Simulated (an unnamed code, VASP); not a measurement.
**ZnO: VASP beside the unnamed code**

The input POSCAR:

```
ZnO
1.0
    0.0000000000      2.0979190241      2.0979190241
    2.0979190241      0.0000000000      2.0979190241
    2.0979190241      2.0979190241      0.0000000000
Zn O
1 1
Direct
    0.0000000000      0.0000000000      0.0000000000
    0.5000000000      0.5000000000      0.5000000000
```

INCAR.step1

```
SYSTEM = ZnO
  PREC = Accurate
  ENCUT = 1480
  ISMEAR = 0
  SIGMA = 0.1
  LREAL = .FALSE.
  LASPH = .TRUE.
  NELM = 120
  NBANDS = 16
  GGA = PE
  ALGO = Normal
  EDIFF = 1E-5
  LWAVE = .TRUE.
  LCHARG = .FALSE.
  GGA_COMPAT = .FALSE.
```

Contents of INCAR.step2:

```
SYSTEM = ZnO
  PREC = Accurate
  ENCUT = 1480
  EDIFF = 1E-6
  ISMEAR = 0
  SIGMA = 0.1
  LREAL = .FALSE.
  LASPH = .TRUE.
  NELM = 120
  ALGO = Normal
  ISIF = 2
  LWAVE = .FALSE.
  LCHARG = .FALSE.
  METAGGA = R2SCAN
  LMIXTAU = .TRUE.
  NBANDS = 16
  ISTART = 1
  GGA_COMPAT = .FALSE.
```

KPOINTS

```
regular mesh
0
G
  8 8 8
  0 0 0
```

Input for the unnamed code:

```yaml
crystal:
  lattice:
    - [0.0, 2.0979190241, 2.0979190241]
    - [2.0979190241, 0.0, 2.0979190241]
    - [2.0979190241, 2.0979190241, 0.0]
  atoms:
    - { symbol: Zn, position: [0.0, 0.0, 0.0] }
    - { symbol: O, position: [0.5, 0.5, 0.5] }
basis:
  ecutwfc: 500
kpoints:
  mp_grid: { grid: [8, 8, 8] }
hamiltonian:
  xc: r2scan
scf:
  occupations: { method: gaussian, width: 0.1 }
output:
  forces: true
  stress: true
  eigenvalues: true
```

Alike in both runs: task single point; functional r2SCAN; k mesh 8 × 8 × 8; occupations gaussian, width 0.1 eV; no spin polarisation.

|  | VASP | unnamed code |
| --- | --- | --- |
| version | VASP 6.6.1 | unnamed code |
| potentials or method | VASP PAW PBE potentials, release 64 (Zn, O_h) | scalar-relativistic, plane waves, PAW |
| plane-wave cutoff (eV) | 1480 | 500 |
| valence electrons in the cell | 18 | 18 |

|  | VASP | unnamed code | unnamed code less VASP |
| --- | --- | --- | --- |
| gap on the k mesh at the Fermi level (eV) | 1.81 | 1.83 | +0.019 |
| least direct gap on the mesh (eV) | 3.46 | 3.48 | +0.019 |
| pressure (GPa) | 12.5 | 11.0 | -1.57 |

VASP's potentials were made for PBE, not for r2SCAN.

Cost of the runs:

|  | VASP | unnamed code |
| --- | --- | --- |
| wall time | not given | 2.8 s |
| run on | 1 core | 1 thread |
| processor | AMD EPYC 7R43 (Zen 3) | AMD EPYC 7R43 (Zen 3) |
| launch command | `mpirun -np 1 vasp_std > vasp.out` | `dft run input.yaml --threads 1 --pin off --max-ram 2560MiB --backend cpu --events-out ev --progress --plain --runs-dir out` |

Each time is that of a single run on a shared host, so it is rough. A time includes anything else that the run computed. The unnamed code was a development build.
